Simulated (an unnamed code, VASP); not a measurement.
**Two plane-wave programs on BaC2**

```
CELL_PARAMETERS angstrom
3.74958 -2.33204 -0.03109
3.74958 2.33204 -0.03109
-2.88362 0.00000 7.50629
ATOMIC_POSITIONS crystal
Ba 0.80631 0.19369 0.75000
Ba 0.19369 0.80631 0.25000
C 0.60016 0.89889 0.94822
C 0.10111 0.39984 0.55178
C 0.89889 0.60016 0.44822
C 0.39984 0.10111 0.05178
```

Alike in both runs: functional LDA; k mesh 8 × 8 × 4; occupations gaussian, width 0.02 eV; no spin polarisation.

The unnamed code relaxed the structure, and its values are those at the end. VASP's run is a single point on that final structure, the one shown.

|  | VASP | unnamed code |
| --- | --- | --- |
| version | VASP 6.6.1 | unnamed code |
| potentials or method | VASP PAW LDA potentials, release 64 (Ba_sv, C), cutoff 600 eV | scalar-relativistic, plane waves, PAW |
| valence electrons in the cell | 36 | 36 |

The unnamed code gave:

| Quantity | Value |
| --- | --- |
| gap on the k mesh at the Fermi level (eV) | 1.92 |
| least direct gap on the mesh (eV) | 1.92 |
| pressure (GPa) | 0.0 |
| rms of the force components (eV/Å) | 0.001 |

Q: What did VASP give for the same quantities?

A: gap on the k mesh at the Fermi level (eV): 1.88; least direct gap on the mesh (eV): 1.88; pressure (GPa): 0.8; rms of the force components (eV/Å): 0.030.

LDA's correlation is that of Perdew and Zunger in VASP and of Perdew and Wang (1992) in the unnamed code.

Neither program's run includes spin-orbit coupling.

Cost of the runs:

|  | unnamed code | VASP |
| --- | --- | --- |
| wall time | 79 s | not given |
| run on | 4 threads | 1 core |
| processor | Arm Neoverse V1 | Intel Xeon 8259CL |
| launch command | `dft run input.yaml --threads 4 --pin off --max-ram 10240MiB --backend cpu --events-out ev --progress --plain --runs-dir out` | `mpirun -np 1 vasp_std > vasp.out` |

Each run was timed once on a host shared with other jobs, which can slow it. The unnamed code's time covers its whole relaxation, of 16 steps. The unnamed code was a development build. These times show the scale of the cost.
